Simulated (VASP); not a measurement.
TmSb2Cl2:

```
Tm Sb Cl
1.0
     4.85365    0.00000    0.00000
     0.00000    4.85365    0.00000
     0.00000    0.00000    6.58384
Tm Sb Cl
1 2 2
Direct
  0.00000 0.00000 0.00000
  0.00000 0.50000 0.50000
  0.50000 0.00000 0.50000
  0.50000 0.50000 0.24000
  0.50000 0.50000 0.76000
```

The cell was generated, and may not be a known phase.

- Program: VASP 6.6.1
- Task: relaxation of cell and atoms
- Functional: PBE
- Potentials or basis: VASP PAW PBE potentials, release 64 (Tm_3, Sb, Cl), 4f in core
- Cutoff: 500 eV
- k mesh: 4 × 4 × 4
- Occupations: gaussian, width 0.1 eV
- Spin: no spin polarisation

At the start: pressure -2.2 GPa; volume 31.02 Å³/atom.

Question: Where does the relaxation end?

Answer: Over 12 steps the energy falls by 68.2 meV/atom and the volume is 28.57 Å³/atom (-7.9 %); space group P4/mmm (No. 123, to 0.1 Å) before and after.

Step by step:
```tsv
step	energy change (eV)	largest force (eV/Å)	pressure (GPa)	volume (Å³)
1	0.0000	0.5292	-2.18	155.10
2	-0.1960	0.5237	-0.74	145.77
3	-0.2675	0.4169	1.06	138.54
4	-0.2686	0.3874	1.40	137.44
5	-0.3111	0.3554	0.72	139.02
6	-0.3127	0.2282	0.80	138.79
7	-0.3253	0.1629	-0.10	142.01
8	-0.3256	0.1532	-0.25	142.58
9	-0.3320	0.0828	-0.16	142.55
10	-0.3387	0.1405	0.12	142.44
11	-0.3390	0.0862	0.06	142.47
12	-0.3409	0.0047	-0.03	142.84
```

Final structure:
```yaml
crystal:
  lattice:
    - [4.95411, 0.00000, 0.00000]
    - [0.00000, 4.95411, 0.00000]
    - [0.00000, 0.00000, 5.81988]
  atoms:
    - { symbol: Tm, position: [0.00000, 0.00000, 0.00000] }
    - { symbol: Sb, position: [0.00000, 0.50000, 0.50000] }
    - { symbol: Sb, position: [0.50000, 0.00000, 0.50000] }
    - { symbol: Cl, position: [0.50000, 0.50000, 0.23715] }
    - { symbol: Cl, position: [0.50000, 0.50000, 0.76285] }
```

Caveat: an odd number of electrons without spin polarisation forces a metal; a magnetic or distorted state may lie lower; the run has no spin polarisation.

Timing: the PBE cell relaxation behind this (5 atoms in its input) took 5.7 min of wall time on one MPI rank of Intel Xeon Platinum 8488C (Sapphire Rapids). The command was `mpirun -np 1 vasp_std > vasp.out`. The host was shared with other jobs, which can slow a run.
